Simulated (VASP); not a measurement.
# Te2Mo (Fm-3m) in VASP: settings compared

Aim: see how the results for Te2Mo move with the level of theory and the settings. Levels: r2SCAN+rVV10, PBEsol. Tasks: single point, relaxation of cell and atoms.

All numbers are computed with VASP 6.6.1; they aren't measurements. Logs are shortened: lines on timing, memory, paths and dates and some standing lists are left out, and cuts for length are marked.

### 1 The cell of the first run

It takes space group Fm-3m (No. 225, cubic). Conventional cell: a = 6.603 Å, b = 6.603 Å, c = 6.603 Å, α = 90.00°, β = 90.00°, γ = 90.00°. Te (site symmetry -43m) has 4 Mo at 2.86 Å and 6 Te at 3.30 Å within 3.8 Å. Mo (site symmetry m-3m) has 8 Te at 2.86 Å within 3.8 Å.

### 2 Single point, r2SCAN+rVV10

Contents of POSCAR:

```
Te2Mo
1.0
    0.0000000000      3.3012752443      3.3012752443
    3.3012752443      0.0000000000      3.3012752443
    3.3012752443      3.3012752443      0.0000000000
Te Mo
2 1
Direct
    0.7500000000      0.7500000000      0.7500000000
    0.2500000000      0.2500000000      0.2500000000
    0.0000000000      0.0000000000      0.0000000000
```

Contents of INCAR.step1:

```
PREC     = Accurate       # precision mode
ENCUT    = 550            # plane-wave cutoff, eV
ISMEAR   = -1             # smearing method
SIGMA    = 0.03           # smearing width, eV
LREAL    = F              # projectors in reciprocal space
LASPH    = T              # aspherical terms in the spheres
NELM     = 120            # most SCF steps
NBANDS   = 20             # bands
GGA      = PE             # functional
ALGO     = Normal         # electronic algorithm
EDIFF    = 1E-5           # SCF threshold, eV
LWAVE    = T              # write WAVECAR
LCHARG   = F              # write CHGCAR
GGA_COMPAT= F
```

Contents of INCAR.step2:

```
PREC     = Accurate       # precision mode
ENCUT    = 550            # plane-wave cutoff, eV
EDIFF    = 1E-6           # SCF threshold, eV
ISMEAR   = -1             # smearing method
SIGMA    = 0.03           # smearing width, eV
LREAL    = F              # projectors in reciprocal space
LASPH    = T              # aspherical terms in the spheres
NELM     = 120            # most SCF steps
ALGO     = Normal         # electronic algorithm
ISIF     = 2              # what is computed and relaxed
LWAVE    = F              # write WAVECAR
LCHARG   = T              # write CHGCAR
METAGGA  = R2SCAN         # meta-GGA
LMIXTAU  = T            
LUSE_VDW = T            
IVDW_NL  = 2            
BPARAM   = 11.95        
CPARAM   = 0.0093       
LELF     = T              # ELF
LVHAR    = T            
NBANDS   = 20             # bands
ISTART   = 1            
GGA_COMPAT= F
```

Contents of KPOINTS:

```
Automatic mesh
0
Gamma
  6 6 6
```

Potentials or basis: VASP PAW PBE potentials, release 64 (Te, Mo_sv).

Command:

```sh
$ cat potpaw_PBE.64/Te/POTCAR potpaw_PBE.64/Mo_sv/POTCAR > POTCAR
$ cp INCAR.step1 INCAR
$ mpirun -np 1 vasp_std > vasp.out
$ cp INCAR.step2 INCAR
$ mpirun -np 1 vasp_std > vasp.out
```

OUTCAR:

```text
PREC = Accurate
   ENCUT = 550
   EDIFF = 1E-6
   ISMEAR = -1
   LREAL = F
   LASPH = T
   NELM = 120
   ISIF = 2
   METAGGA = R2SCAN
   IVDW_NL = 2
   BPARAM = 11.95
   ISTART = 1

 ion  position               nearest neighbor table
   1  0.750  0.750  0.750-   3 2.86   3 2.86   3 2.86   3 2.86   2 3.30   2 3.30   2 3.30   2 3.30
                             2 3.30   2 3.30
   2  0.250  0.250  0.250-   3 2.86   3 2.86   3 2.86   3 2.86   1 3.30   1 3.30   1 3.30   1 3.30
                             1 3.30   1 3.30
   3  0.000  0.000  0.000-   1 2.86   1 2.86   1 2.86   1 2.86   2 2.86   2 2.86   2 2.86   2 2.86

  LATTYP: Found a face centered cubic cell.
 ALAT       =     6.6025504886

  Lattice vectors:

 A1 = (   0.0000000000,   3.3012752443,   3.3012752443)
 A2 = (   3.3012752443,   0.0000000000,   3.3012752443)
 A3 = (   3.3012752443,   3.3012752443,   0.0000000000)

Analysis of symmetry for initial positions (statically):
=====================================================================
 Subroutine PRICEL returns:
 Original cell was already a primitive cell.

 Routine SETGRP: Setting up the symmetry group for a
 face centered cubic supercell.

 Subroutine GETGRP returns: Found 48 space group operations
 (whereof 48 operations were pure point group operations)
 out of a pool of 48 trial point group operations.

The static configuration has the point symmetry O_h .

Analysis of symmetry for dynamics (positions and initial velocities):
=====================================================================
 Subroutine PRICEL returns:
 Original cell was already a primitive cell.

 Routine SETGRP: Setting up the symmetry group for a
 face centered cubic supercell.

 Subroutine GETGRP returns: Found 48 space group operations
 (whereof 48 operations were pure point group operations)
 out of a pool of 48 trial point group operations.

The dynamic configuration has the point symmetry O_h .

 Subroutine INISYM returns: Found 48 space group operations
 (whereof 48 operations are pure point group operations),
 and found     1 'primitive' translations

----------------------------------------------------------------------------------------

                                     Primitive cell

  volume of cell :      71.9574

  direct lattice vectors                    reciprocal lattice vectors
     0.000000000  3.301275244  3.301275244    -0.151456623  0.151456623  0.151456623
     3.301275244  0.000000000  3.301275244     0.151456623 -0.151456623  0.151456623
     3.301275244  3.301275244  0.000000000     0.151456623  0.151456623 -0.151456623

  length of vectors
     4.668708224  4.668708224  4.668708224     0.262330566  0.262330566  0.262330566

  position of ions in fractional coordinates (direct lattice)
     0.750000000  0.750000000  0.750000000
     0.250000000  0.250000000  0.250000000
     0.000000000  0.000000000  0.000000000

  ion indices of the primitive-cell ions
   primitive index   ion index
                 1           1
                 2           2
                 3           3

----------------------------------------------------------------------------------------

 KPOINTS: Automatic mesh

Automatic generation of k-mesh.
 Grid dimensions read from file:
 generate k-points for:    6    6    6

 Generating k-lattice:

  Cartesian coordinates                     Fractional coordinates (reciprocal lattice)
    -0.025242770  0.025242770  0.025242770     0.166666667  0.000000000  0.000000000
     0.025242770 -0.025242770  0.025242770     0.000000000  0.166666667  0.000000000
     0.025242770  0.025242770 -0.025242770     0.000000000  0.000000000  0.166666667

  Length of vectors
     0.043721761  0.043721761  0.043721761

  Shift w.r.t. Gamma in fractional coordinates (k-lattice)
     0.000000000  0.000000000  0.000000000

 Subroutine IBZKPT returns following result:
 ===========================================

 Found     16 irreducible k-points:

 Following reciprocal coordinates:
            Coordinates               Weight
  0.000000  0.000000  0.000000      1.000000
  0.166667  0.000000  0.000000      8.000000
  0.333333  0.000000  0.000000      8.000000
  0.500000  0.000000  0.000000      4.000000
  0.166667  0.166667  0.000000      6.000000
  0.333333  0.166667  0.000000     24.000000
[... 8 lines left out ...]
 -0.333333  0.333333  0.166667     24.000000
 -0.333333  0.500000  0.166667     12.000000
   k-points           NKPTS =     16   k-points in BZ     NKDIM =     16   number of bands    NBANDS=     20
   number of dos      NEDOS =    301   number of ions     NIONS =      3
   total plane-waves  NPLWV =  46656
   dimension x,y,z NGX =    36 NGY =   36 NGZ =   36
   dimension x,y,z NGXF=    72 NGYF=   72 NGZF=   72
   ions per type =               2   1
   NGX,Y,Z   is equivalent  to a cutoff of  12.82, 12.82, 12.82 a.u.
   NGXF,Y,Z  is equivalent  to a cutoff of  25.64, 25.64, 25.64 a.u.
 SYSTEM =  unknown system
   PREC   = accura    normal or accurate (medium, high low for compatibility)
   ISTART =      1    job   : 0-new  1-cont  2-samecut
   ICHARG =      0    charge: 1-file 2-atom 10-const
   ISPIN  =      1    spin polarized calculation?
   LNONCOLLINEAR =      F non collinear calculations
   LSORBIT =      F    spin-orbit coupling
   LASPH  =      T    aspherical Exc in radial PAW
   ENCUT  =  550.0 eV  40.42 Ry    6.36 a.u.   8.93  8.93  8.93*2*pi/ulx,y,z
   NELM   =    120;   NELMIN=  2; NELMDL=  0     # of ELM steps
   EDIFF  = 0.1E-05   stopping-criterion for ELM
   LREAL  =      F    real-space projection
   EDIFFG = 0.1E-04   stopping-criterion for IOM
   NSW    =      0    number of steps for IOM
   IBRION =     -1    ionic relax: 0-MD 1-quasi-New 2-CG
   NFREE  =      0    steps in history (QN), initial steepest desc. (CG)
   ISIF   =      2    stress and relaxation
   ISYM   =      2    0-nonsym 1-usesym 2-fastsym
   POTIM  = 0.5000    time-step for ionic-motion
   TEBEG  =    0.0;   TEEND  =   0.0 temperature during run
   PSTRESS=    0.0 pullay stress
   NELECT =      26.0000    total number of electrons
   NUPDOWN=      -1.0000    fix difference up-down
   EMIN   =  10.00;   EMAX   =-10.00  energy-range for DOS
   EFERMI =   0.00;   METHOD = LEGACY
   ISMEAR =    -1;   SIGMA  =   0.03  broadening in eV -4-tet -1-fermi 0-gaus
   EFERMI_NEDOS =   21; number of points for ismear=-14 and -15
   IALGO  =     38    algorithm
   IMIX   =      4    mixing-type and parameters
     AMIX     =   0.40;   BMIX     =  1.00
     AMIX_MAG =   1.60;   BMIX_MAG =  1.00
  volume/ion in A,a.u.               =      23.99       161.86
  Fermi-wavevector in a.u.,A,eV,Ry     =   1.166024  2.203466 18.498649  1.359612
  Thomas-Fermi vector in A             =   2.302543
   LORBIT       =      0    0 simple, 1 ext, 2 COOP (PROOUT), +10 PAW based schemes
   METAGGA = R2SCAN    functional components
   LHFCALC =     F    Hartree Fock is set to
   AEXX    =    0.0000 exact exchange contribution
   IVDW_NL    =     2    kernel type
   BPARAM     =11.9500
   IVDW    =     0    specifies the selected vdW correction
   LEPSILON=     F    determine dielectric tensor
   LRPA    =     F    only Hartree local field effects (RPA)
 non-spin polarized calculation
  energy-cutoff  :      550.00
  volume of cell :       71.96
 maximum number of plane-waves:      2126
   NGX = 17   NGY = 17   NGZ = 17

 number of electron      26.0000001 magnetization

 Free energy of the ion-electron system (eV)
  ---------------------------------------------------
  ext. energy  EPLUGINS =         0.00000000
  ---------------------------------------------------
  free energy    TOTEN  =       -75.52242599 eV

  energy without entropy =      -75.51019502  energy(sigma->0) =      -75.51631051

 E-fermi :   8.9609     XC(G=0): -11.3598

 val. band max:        8.9558905506   @ k =  -0.3333   0.3333   0.1667
 cond. band min:       8.9908400181   @ k =  -0.3333   0.5000   0.1667
 fundamental gap:      0.0349494675
 Fermi energy:         8.9609496157

 k-point     1 :       0.0000    0.0000    0.0000
  band No.  band energies     occupation
      1     -53.4403      2.00000
      2     -26.8571      2.00000
      3     -26.8571      2.00000
      4     -26.8571      2.00000
      5      -5.4597      2.00000
      6      -0.3422      2.00000
[... 12 lines left out ...]
     19      12.6297      0.00000
     20      12.6297      0.00000

 k-point     2 :       0.1667    0.0000    0.0000
  band No.  band energies     occupation
      1     -53.4402      2.00000
      2     -26.8607      2.00000
      3     -26.8577      2.00000
      4     -26.8577      2.00000
      5      -5.1982      2.00000
      6      -1.0214      2.00000
[... 12 lines left out ...]
     19      13.7948      0.00000
     20      14.1286      0.00000

 k-point     3 :       0.3333    0.0000    0.0000
  band No.  band energies     occupation
      1     -53.4400      2.00000
      2     -26.8677      2.00000
      3     -26.8588      2.00000
      4     -26.8588      2.00000
      5      -4.4747      2.00000
      6      -2.2131      2.00000
[... 12 lines left out ...]
     19      15.3921      0.00000
     20      15.3921      0.00000

 k-point     4 :       0.5000    0.0000    0.0000
  band No.  band energies     occupation
      1     -53.4398      2.00000
      2     -26.8712      2.00000
      3     -26.8593      2.00000
      4     -26.8593      2.00000
      5      -3.6114      2.00000
      6      -3.2180      2.00000
[... 245 lines left out ...]
 k-point    15 :      -0.3333    0.3333    0.1667
  band No.  band energies     occupation
      1     -53.4397      2.00000
      2     -26.8683      2.00000
      3     -26.8650      2.00000
      4     -26.8610      2.00000
      5      -3.2397      2.00000
      6      -3.1261      2.00000
[... 12 lines left out ...]
     19      14.6693      0.00000
     20      17.9025      0.00000

 k-point    16 :      -0.3333    0.5000    0.1667
  band No.  band energies     occupation
      1     -53.4397      2.00000
      2     -26.8694      2.00000
      3     -26.8645      2.00000
      4     -26.8621      2.00000
      5      -3.3515      2.00000
      6      -2.7947      2.00000
[... 12 lines left out ...]
     19      15.4760      0.00000
     20      16.6022      0.00000

------------------------ aborting loop because EDIFF is reached ----------------------------------------

  FORCE on cell =-STRESS in cart. coord.  units (eV):
  Direction    XX          YY          ZZ          XY          YZ          ZX
  --------------------------------------------------------------------------------------
  -------------------------------------------------------------------------------------
  Total        0.1757095      0.1757095      0.1757095      0.0000000      0.0000000      0.0000000
  in kB        3.9122868      3.9122868      3.9122868      0.0000000      0.0000000      0.0000000
  external PRESSURE =       3.9122868 kB  Pullay stress =       0.0000000 kB

 VOLUME and BASIS-vectors are now :
 -----------------------------------------------------------------------------
  energy-cutoff  :      550.00
  volume of cell :       71.96
      direct lattice vectors                 reciprocal lattice vectors
     0.000000000  3.301275244  3.301275244    -0.151456623  0.151456623  0.151456623
     3.301275244  0.000000000  3.301275244     0.151456623 -0.151456623  0.151456623
     3.301275244  3.301275244  0.000000000     0.151456623  0.151456623 -0.151456623

 POSITION                                       TOTAL-FORCE (eV/Angst)
 -----------------------------------------------------------------------------------
      4.95191      4.95191      4.95191        -0.000000     -0.000000     -0.000000
      1.65064      1.65064      1.65064         0.000000      0.000000      0.000000
      0.00000      0.00000      0.00000         0.000000      0.000000      0.000000
 -----------------------------------------------------------------------------------
    total drift:                               -0.000000      0.000000      0.000000

  FREE ENERGIE OF THE ION-ELECTRON SYSTEM (eV)
  ---------------------------------------------------
  free  energy   TOTEN  =       -75.5224259906 eV

  energy  without entropy=      -75.5101950225  energy(sigma->0) =      -75.51631051
```

Run time: 2.2 min. Hardware: 1 thread of Intel Xeon (Emerald Rapids), shared host; peak memory 0.4 GiB.

Results:

```yaml
Free_energy: -75.5224 eV
Pressure: 0.4 GPa
Band_gap_on_the_k_mesh: zero (bands 13 and 14 overlap by 0.92 eV)
```

Caveat: the PAW data sets were made with another functional, which shifts forces and pressure a little; spin-orbit coupling is left out, which moves the levels of the heavy elements.

(Continued in part 2 of 2.)

The gap in the log of VASP goes by the Fermi energy; the results here count the filled bands.